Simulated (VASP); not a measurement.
A run of VASP 6.6.1 is set up as follows.

File INCAR:

```
SYSTEM = F
PREC = Accurate ; ENCUT = 520
EDIFF = 1E-6 ; ISMEAR = 0
SIGMA = 0.2 ; LREAL = .False.
LASPH = .True. ; NELM = 60
ALGO = Normal ; ISIF = 2
LWAVE = .False. ; LCHARG = .False.
GGA = PE ; NBANDS = 10
```

KPOINTS

```
Automatic mesh
0
Gamma
  18 18 18
  0 0 0
```

File POSCAR:

```
F
1.0
   -1.3608131478      1.3608131478      1.3608131478
    1.3608131478     -1.3608131478      1.3608131478
    1.3608131478      1.3608131478     -1.3608131478
F
1
Direct
    0.0000000000      0.0000000000      0.0000000000
```

Potentials or basis: VASP PAW PBE potentials, release 64 (F).

The run is started by

```console
$ cat potpaw_PBE.64/F/POTCAR > POTCAR
$ mpirun -np 1 vasp_std > vasp.out
```

Problem. Predict the pressure.

Solution. -0.3 GPa.

Problem. Estimate the band gap on the k mesh.

Solution. Zero (an odd number of electrons rules out a gap without spin polarisation).

Caveat: an odd number of electrons without spin polarisation forces a metal; a magnetic or distorted state may lie lower.

Timing: the PBE single point behind this took 19 s of wall time on one MPI rank of Intel Xeon 8259CL. The host was shared with other jobs, which can slow a run.
